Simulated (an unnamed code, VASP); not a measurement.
## Pt in VASP and in the unnamed code

```xyz
2
Lattice="1.3741 -2.3807 0.0000 1.3741 2.3807 0.0000 0.0000 0.0000 4.7155" Properties=species:S:1:pos:R:3 pbc="T T T"
Pt    1.3741   -0.7832    1.1789
Pt    1.3741    0.7832    3.5366
```

Alike in both runs: functional r2SCAN; k mesh 8 × 8 × 4; occupations gaussian, width 0.1 eV; no spin polarisation.

The unnamed code relaxed the structure, and its values are those at the end. VASP's run is a single point on that final structure, the one shown.

|  | VASP | unnamed code |
| --- | --- | --- |
| version | VASP 6.6.1 | unnamed code |
| potentials or method | VASP PAW PBE potentials, release 64 (Pt_sv_GW) | scalar-relativistic, plane waves, PAW |
| plane-wave cutoff (eV) | 630 | 500 |
| valence electrons in the cell | 36 | 36 |

|  | VASP | unnamed code | unnamed code less VASP |
| --- | --- | --- | --- |
| gap on the k mesh at the Fermi level (eV) | none | none | - |
| pressure (GPa) | -0.9 | -0.3 | +0.69 |

VASP's potentials were made for PBE, not for r2SCAN. A gap of «none» marks a metal or a gap that the smearing closes.

Spin-orbit coupling is off throughout.

Run times:

|  | VASP | unnamed code |
| --- | --- | --- |
| wall time | not given | 52 s |
| run on | 1 core | 1 thread |
| processor | Intel Xeon Platinum 8259CL (Skylake/Cascade Lake) | Intel Xeon at 2.5 GHz (Skylake/Cascade Lake) |
| launch command | `mpirun -np 1 vasp_std > vasp.out` | `dft run input.yaml --threads 1 --pin off --max-ram 2560MiB --backend cpu --events-out ev --progress --plain --runs-dir out` |

Each run was timed once on a shared host, so it is rough. The unnamed code's time covers its whole relaxation, of 5 steps. The unnamed code was a development build. These times show the scale of the cost.
